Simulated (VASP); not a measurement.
# Mn (Im-3m) in VASP: a series of runs

The runs below take Mn through single point, with r2SCAN.

Everything below comes from runs of VASP 6.6.1. Logs are shortened: lines on timing, memory, paths and dates and some standing lists are left out, and cuts for length are marked.

## (1) The cell of the first run

The structure is cubic, space group Im-3m (No. 229). Conventional cell: a = 2.973 Å, b = 2.973 Å, c = 2.973 Å, α = 90.00°, β = 90.00°, γ = 90.00°. Within 3.4 Å of Mn (site symmetry m-3m) lie 14 Mn at 2.57 to 2.97 Å.

This isn't the form of Mn at room conditions, which is a 58-atom cubic cell.

## (2) Single point, r2SCAN, collinear spin, antiferromagnetic start (13.14 Å³/atom)

The input, POSCAR:

```
Mn
1.0
    2.9730918602      0.0000000000      0.0000000000
    0.0000000000      2.9730918602      0.0000000000
    0.0000000000      0.0000000000      2.9730918602
Mn
2
Direct
    0.0000000000      0.0000000000      0.0000000000
    0.5000000000      0.5000000000      0.5000000000
```

The input, INCAR.step1:

```
SYSTEM = Mn
ALGO = Normal ; EDIFF = 1E-4
ENCUT = 520 ; GGA = PE
ISMEAR = -1 ; ISPIN = 2
LASPH = .TRUE. ; LCHARG = .FALSE.
LMAXMIX = 4 ; LREAL = .FALSE.
LWAVE = .TRUE. ; MAGMOM = 3.833 -3.833
NBANDS = 24 ; NELM = 150
PREC = Accurate ; SIGMA = 0.05
```

The input, INCAR.step2:

```
SYSTEM = Mn
ALGO = Normal ; EDIFF = 1E-6
ENCUT = 520 ; ISIF = 2
ISMEAR = -1 ; ISPIN = 2
ISTART = 1 ; LASPH = .TRUE.
LCHARG = .FALSE. ; LMAXMIX = 4
LMIXTAU = .TRUE. ; LORBIT = 11
LREAL = .FALSE. ; LWAVE = .FALSE.
MAGMOM = 3.833 -3.833 ; METAGGA = R2SCAN
NBANDS = 24 ; NELM = 150
PREC = Accurate ; SIGMA = 0.05
```

The input, KPOINTS:

```
k-points
0
G
  11 11 11
  0 0 0
```

Potentials or basis: VASP PAW PBE potentials, release 64 (Mn_pv).

Launch:

```
> cat potpaw_PBE.64/Mn_pv/POTCAR > POTCAR
> cp INCAR.step1 INCAR
> mpirun -np 1 vasp_std > vasp.out
> cp INCAR.step2 INCAR
> mpirun -np 1 vasp_std > vasp.out
```

OUTCAR:

```text
SYSTEM = Mn
   EDIFF = 1E-6
   ENCUT = 520
   ISIF = 2
   ISMEAR = -1
   ISPIN = 2
   ISTART = 1
   LASPH = .TRUE.
   LORBIT = 11
   LREAL = .FALSE.
   METAGGA = R2SCAN
   NELM = 150
   PREC = Accurate

 ion  position               nearest neighbor table
   1  0.000  0.000  0.000-   2 2.57   2 2.57   2 2.57   2 2.57   2 2.57   2 2.57   2 2.57   2 2.57

   2  0.500  0.500  0.500-   1 2.57   1 2.57   1 2.57   1 2.57   1 2.57   1 2.57   1 2.57   1 2.57

  LATTYP: Found a simple cubic cell.
 ALAT       =     2.9730918602

  Lattice vectors:

 A1 = (   2.9730918602,   0.0000000000,   0.0000000000)
 A2 = (   0.0000000000,   2.9730918602,   0.0000000000)
 A3 = (   0.0000000000,   0.0000000000,   2.9730918602)

Analysis of symmetry for initial positions (statically):
=====================================================================
 Subroutine PRICEL returns following result:

  LATTYP: Found a body centered cubic cell.
 ALAT       =     2.9730918602

  Lattice vectors:

 A1 = (   1.4865459301,   1.4865459301,  -1.4865459301)
 A2 = (  -1.4865459301,   1.4865459301,   1.4865459301)
 A3 = (   1.4865459301,  -1.4865459301,   1.4865459301)

   2 primitive cells build up your supercell.

 Routine SETGRP: Setting up the symmetry group for a
 simple cubic supercell.

 Subroutine GETGRP returns: Found 48 space group operations
 (whereof 48 operations were pure point group operations)
 out of a pool of 48 trial point group operations.

The static configuration has the point symmetry O_h .

Analysis of symmetry for dynamics (positions and initial velocities):
=====================================================================
 Subroutine PRICEL returns following result:

  LATTYP: Found a body centered cubic cell.
 ALAT       =     2.9730918602

  Lattice vectors:

 A1 = (   1.4865459301,   1.4865459301,  -1.4865459301)
 A2 = (  -1.4865459301,   1.4865459301,   1.4865459301)
 A3 = (   1.4865459301,  -1.4865459301,   1.4865459301)

   2 primitive cells build up your supercell.

 Routine SETGRP: Setting up the symmetry group for a
 simple cubic supercell.

 Subroutine GETGRP returns: Found 48 space group operations
 (whereof 48 operations were pure point group operations)
 out of a pool of 48 trial point group operations.

The dynamic configuration has the point symmetry O_h .

Analysis of structural, dynamic, and magnetic symmetry:
=====================================================================
 Subroutine PRICEL returns following result:

  LATTYP: Found a body centered cubic cell.
 ALAT       =     2.9730918602

  Lattice vectors:

 A1 = (   1.4865459301,   1.4865459301,  -1.4865459301)
 A2 = (  -1.4865459301,   1.4865459301,   1.4865459301)
 A3 = (   1.4865459301,  -1.4865459301,   1.4865459301)

   2 primitive cells build up your supercell.

 Routine SETGRP: Setting up the symmetry group for a
 simple cubic supercell.

 Subroutine GETGRP returns: Found 48 space group operations
 (whereof 48 operations were pure point group operations)
 out of a pool of 48 trial point group operations.

The overall configuration has the point symmetry O_h .

 Subroutine INISYM returns: Found 48 space group operations
 (whereof 48 operations are pure point group operations),
 and found     2 'primitive' translations

----------------------------------------------------------------------------------------

                                     Primitive cell

  volume of cell :      13.1400

  direct lattice vectors                    reciprocal lattice vectors
     1.486545930  1.486545930 -1.486545930     0.336350186  0.336350186  0.000000000
    -1.486545930  1.486545930  1.486545930    -0.000000000  0.336350186  0.336350186
     1.486545930 -1.486545930  1.486545930     0.336350186  0.000000000  0.336350186

  length of vectors
     2.574773079  2.574773079  2.574773079     0.475670995  0.475670995  0.475670995

  position of ions in fractional coordinates (direct lattice)
     0.000000000  0.000000000  0.000000000

  ion indices of the primitive-cell ions
   primitive index   ion index
                 1           1

----------------------------------------------------------------------------------------

 KPOINTS: k-points

Automatic generation of k-mesh.
 Grid dimensions read from file:
 generate k-points for:   11   11   11

 Generating k-lattice:

  Cartesian coordinates                     Fractional coordinates (reciprocal lattice)
     0.030577290  0.000000000  0.000000000     0.090909091  0.000000000  0.000000000
     0.000000000  0.030577290  0.000000000     0.000000000  0.090909091  0.000000000
     0.000000000  0.000000000  0.030577290     0.000000000  0.000000000  0.090909091

  Length of vectors
     0.030577290  0.030577290  0.030577290

  Shift w.r.t. Gamma in fractional coordinates (k-lattice)
     0.000000000  0.000000000  0.000000000

 Subroutine IBZKPT returns following result:
 ===========================================

 Found     56 irreducible k-points:

 Following reciprocal coordinates:
            Coordinates               Weight
  0.000000  0.000000  0.000000      1.000000
  0.090909  0.000000  0.000000      6.000000
  0.181818  0.000000  0.000000      6.000000
  0.272727  0.000000  0.000000      6.000000
  0.363636  0.000000  0.000000      6.000000
  0.454545  0.000000  0.000000      6.000000
[... 16 lines left out ...]
  0.181818  0.090909  0.090909     24.000000
  0.272727  0.090909  0.090909     24.000000
 [... further k-points ...]
   k-points           NKPTS =     56   k-points in BZ     NKDIM =     56   number of bands    NBANDS=     24
   number of dos      NEDOS =    301   number of ions     NIONS =      2
   total plane-waves  NPLWV =  13824
   dimension x,y,z NGX =    24 NGY =   24 NGZ =   24
   dimension x,y,z NGXF=    48 NGYF=   48 NGZF=   48
   ions per type =               2
   NGX,Y,Z   is equivalent  to a cutoff of  13.42, 13.42, 13.42 a.u.
   NGXF,Y,Z  is equivalent  to a cutoff of  26.84, 26.84, 26.84 a.u.
 SYSTEM =  Mn
   PREC   = accura    normal or accurate (medium, high low for compatibility)
   ISTART =      1    job   : 0-new  1-cont  2-samecut
   ICHARG =      0    charge: 1-file 2-atom 10-const
   ISPIN  =      2    spin polarized calculation?
   LNONCOLLINEAR =      F non collinear calculations
   LSORBIT =      F    spin-orbit coupling
   LASPH  =      T    aspherical Exc in radial PAW
   ENCUT  =  520.0 eV  38.22 Ry    6.18 a.u.   5.53  5.53  5.53*2*pi/ulx,y,z
   NELM   =    150;   NELMIN=  2; NELMDL=  0     # of ELM steps
   EDIFF  = 0.1E-05   stopping-criterion for ELM
   LREAL  =      F    real-space projection
   EDIFFG = 0.1E-04   stopping-criterion for IOM
   NSW    =      0    number of steps for IOM
   IBRION =     -1    ionic relax: 0-MD 1-quasi-New 2-CG
   NFREE  =      0    steps in history (QN), initial steepest desc. (CG)
   ISIF   =      2    stress and relaxation
   ISYM   =      2    0-nonsym 1-usesym 2-fastsym
   POTIM  = 0.5000    time-step for ionic-motion
   TEBEG  =    0.0;   TEEND  =   0.0 temperature during run
   PSTRESS=    0.0 pullay stress
   NELECT =      26.0000    total number of electrons
   NUPDOWN=      -1.0000    fix difference up-down
   EMIN   =  10.00;   EMAX   =-10.00  energy-range for DOS
   EFERMI =   0.00;   METHOD = LEGACY
   ISMEAR =    -1;   SIGMA  =   0.05  broadening in eV -4-tet -1-fermi 0-gaus
   EFERMI_NEDOS =   21; number of points for ismear=-14 and -15
   IALGO  =     38    algorithm
   IMIX   =      4    mixing-type and parameters
     AMIX     =   0.40;   BMIX     =  1.00
     AMIX_MAG =   1.60;   BMIX_MAG =  1.00
  volume/ion in A,a.u.               =      13.14        88.67
  Fermi-wavevector in a.u.,A,eV,Ry     =   1.631264  3.082642 36.205411  2.661023
  Thomas-Fermi vector in A             =   2.723429
   LORBIT       =     11    0 simple, 1 ext, 2 COOP (PROOUT), +10 PAW based schemes
   METAGGA = R2SCAN    functional components
   LHFCALC =     F    Hartree Fock is set to
   AEXX    =    0.0000 exact exchange contribution
   IVDW    =     0    specifies the selected vdW correction
   LEPSILON=     F    determine dielectric tensor
   LRPA    =     F    only Hartree local field effects (RPA)
 spin polarized calculation
  energy-cutoff  :      520.00
  volume of cell :       26.28
 maximum number of plane-waves:       739
 NGX is ok and might be reduce to    24

 number of electron      25.9999992 magnetization      -0.0000000

 number of electron      25.9999992 magnetization       0.0000000

 Free energy of the ion-electron system (eV)
  ---------------------------------------------------
  ext. energy  EPLUGINS =         0.00000000
  ---------------------------------------------------
  free energy    TOTEN  =       -29.53047843 eV

  energy without entropy =      -29.52124742  energy(sigma->0) =      -29.52586293

 E-fermi :   9.1622     XC(G=0): -13.9289

 val. band max:        9.1616427883   @ k =   0.4545   0.0000   0.0000
 cond. band min:       9.1906702959   @ k =   0.3636   0.2727   0.2727
 fundamental gap:      0.0290275075
 Fermi energy:         9.1621973308

 spin component 1

 k-point     1 :       0.0000    0.0000    0.0000
  band No.  band energies     occupation
      1     -43.4468      1.00000
      2     -43.4468      1.00000
      3     -43.4468      1.00000
      4     -38.5551      1.00000
      5     -38.5551      1.00000
      6     -38.5551      1.00000
[... 16 lines left out ...]
     23      28.8863      0.00000
     24      30.9429      0.00000
[... 598 lines left out ...]
      2     -43.4463      1.00000
      3     -43.4463      1.00000
      4     -38.5997      1.00000
      5     -38.5599      1.00000
      6     -38.5598      1.00000
[... 16 lines left out ...]
     23      26.9632      0.00000
     24      27.6675      0.00000

 [... further k-points ...]

 spin component 2

 k-point     1 :       0.0000    0.0000    0.0000
  band No.  band energies     occupation
      1     -43.4468      1.00000
      2     -43.4468      1.00000
      3     -43.4468      1.00000
      4     -38.5551      1.00000
      5     -38.5551      1.00000
      6     -38.5551      1.00000
[... 16 lines left out ...]
     23      28.8863      0.00000
     24      30.9429      0.00000
[... 598 lines left out ...]
      2     -43.4463      1.00000
      3     -43.4463      1.00000
      4     -38.5997      1.00000
      5     -38.5599      1.00000
      6     -38.5598      1.00000
[... 16 lines left out ...]
     23      26.9632      0.00000
     24      27.6675      0.00000

 [... further k-points ...]
[... 5 lines left out ...]
  --------------------------------------------------------------------------------------
  -------------------------------------------------------------------------------------
  Total        2.2281439      2.2281439      2.2281439     -0.0000000     -0.0000000     -0.0000000
  in kB      135.8403655    135.8403655    135.8403655     -0.0000000     -0.0000000     -0.0000000
  external PRESSURE =     135.8403655 kB  Pullay stress =       0.0000000 kB

 VOLUME and BASIS-vectors are now :
 -----------------------------------------------------------------------------
  energy-cutoff  :      520.00
  volume of cell :       26.28
      direct lattice vectors                 reciprocal lattice vectors
     2.973091860  0.000000000  0.000000000     0.336350186  0.000000000  0.000000000
     0.000000000  2.973091860  0.000000000     0.000000000  0.336350186  0.000000000
     0.000000000  0.000000000  2.973091860     0.000000000  0.000000000  0.336350186

 POSITION                                       TOTAL-FORCE (eV/Angst)
 -----------------------------------------------------------------------------------
      0.00000      0.00000      0.00000        -0.000000     -0.000000     -0.000000
      1.48655      1.48655      1.48655         0.000000      0.000000      0.000000
 -----------------------------------------------------------------------------------
    total drift:                                0.000000      0.000000     -0.000000

  FREE ENERGIE OF THE ION-ELECTRON SYSTEM (eV)
  ---------------------------------------------------
  free  energy   TOTEN  =       -29.5304784333 eV

  energy  without entropy=      -29.5212474183  energy(sigma->0) =      -29.52586293

 total charge

# of ion       s       p       d       tot
------------------------------------------
    1        0.422   6.345   4.920  11.687
    2        0.422   6.345   4.920  11.687
--------------------------------------------------
tot          0.844  12.689   9.840  23.373

 magnetization (x)

# of ion       s       p       d       tot
------------------------------------------
    1        0.068   0.062   3.448   3.578
    2       -0.068  -0.062  -3.448  -3.578
--------------------------------------------------
tot         -0.000   0.000   0.000  -0.000
```

Run time: 68 s. Hardware: 1 thread of Intel Xeon 6975P-C (Granite Rapids), shared host; peak memory 0.18 GiB.

Results:

```yaml
Free_energy: -29.5305 eV
Pressure: 13.6 GPa
Band_gap_on_the_k_mesh: zero (filled and empty bands overlap)
Net_moment: 0.00 μB per cell
Site_moments: Mn +3.58, -3.58 μB
Valence_electrons_inside_the_program's_atomic_spheres: Mn 11.69
```

Levels at points of the mesh, in eV from the Fermi level:
Spin up:
```csv
k point,band 10,band 11,band 12,band 13,band 14,band 15,band 16,band 17
"(0.00, 0.00, 0.00)",-2.89,-2.89,-2.89,0.89,0.89,2.13,2.13,2.13
```
Spin down:
| k point | band 10 | band 11 | band 12 | band 13 | band 14 | band 15 | band 16 | band 17 |
| --- | --- | --- | --- | --- | --- | --- | --- | --- |
| (0.00, 0.00, 0.00) | -2.89 | -2.89 | -2.89 | 0.89 | 0.89 | 2.13 | 2.13 | 2.13 |

Caveat: the cell stands under pressure; the antiferromagnetic order is the one typed at the start, and another may lie lower; the PAW data sets were made with another functional, which shifts forces and pressure a little.

(Part 1 of 2 ends here.)

The gap in the log of VASP goes by the Fermi energy; the results here count the filled bands.